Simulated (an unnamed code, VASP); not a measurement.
CoSi2 in VASP and in the unnamed code

```
Co Si
1.0
     0.00000    2.67994    2.67994
     2.67994    0.00000    2.67994
     2.67994    2.67994    0.00000
Co Si
1 2
Cartesian
  -0.0527 0.0824 -0.0906
  1.3663 1.2987 1.3852
  4.0463 3.9787 4.0652
```

Alike in both runs: task single point; functional PBE; k mesh 12 × 12 × 12; occupations gaussian, width 0.15 eV; no spin polarisation.

|  | VASP | unnamed code |
| --- | --- | --- |
| version | VASP 6.6.1 | unnamed code |
| potentials or method | VASP PAW PBE potentials, release 64 (Co, Si) | scalar-relativistic, plane waves |
| plane-wave cutoff (eV) | 600 | 900 |
| valence electrons in the cell | 17 | 25 |

|  | VASP | unnamed code | unnamed code less VASP |
| --- | --- | --- | --- |
| gap on the k mesh at the Fermi level (eV) | none | none | - |
| pressure (GPa) | 3.1 | 3.3 | +0.26 |
| traceless stress, the component that is largest in VASP (GPa) | -2.95 | -2.92 | +0.026 |
| rms of the force components (eV/Å) | 1.048 | 1.043 | -0.0052 |

Atom by atom the forces differ by 0.006 eV/Å (rms over components). A gap of «none» marks a metal or a gap that the smearing closes. VASP's potentials hold 17 valence electrons a cell and the unnamed code's 25, so a difference there can come from the potentials and not from the codes.

Cost of the runs:

- unnamed code: 152 s of wall time on 1 thread of an Intel Xeon Platinum 8488C (Sapphire Rapids), started by `dft run input.yaml --threads 1 --pin off --max-ram 2560MiB --backend cpu --events-out ev --progress --plain --runs-dir out`.

Each time is that of a single run on a host shared with other jobs, which can slow it. A time includes anything else that the run computed. The unnamed code was a development build. These times show the scale of the cost.
